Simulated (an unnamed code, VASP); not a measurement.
# Na: VASP beside the unnamed code

```xyz
2
Lattice="3.5250 0.0000 0.0000 -1.7625 3.0528 0.0000 0.0000 0.0000 5.7106" Properties=species:S:1:pos:R:3 pbc="T T T"
Na    0.0000    2.0352    1.4276
Na    1.7625    1.0176    4.2829
```

Change from the starting cell: volume scaled by 0.92, LAPW.

Alike in both runs: task single point; functional LDA; k mesh 12 × 12 × 7; occupations fermi-dirac, width 0.05 eV; no spin polarisation.

|  | VASP | unnamed code |
| --- | --- | --- |
| version | VASP 6.6.1 | unnamed code |
| potentials or method | VASP PAW LDA potentials, release 64 (Na_pv), cutoff 520 eV | all-electron LAPW, scalar-relativistic |

|  | VASP | unnamed code | unnamed code less VASP |
| --- | --- | --- | --- |
| pressure (GPa) | 0.9 | 0.9 | +0.01 |

LDA's correlation is that of Perdew and Zunger in VASP and of Perdew and Wang (1992) in the unnamed code. The unnamed code ran all-electron here, and VASP with PAW potentials.

Cost of the runs:

- unnamed code: 4.3 s of wall time on 1 thread of an Arm Neoverse V2, started by `dft run input.yaml --threads 1 --pin off --max-ram 2048MiB --backend cpu --events-out ev --progress --plain --runs-dir out`.

Each time is that of a single run on a host shared with other jobs, which can slow it. A run may also have computed things that aren't shown. The unnamed code was a development build.
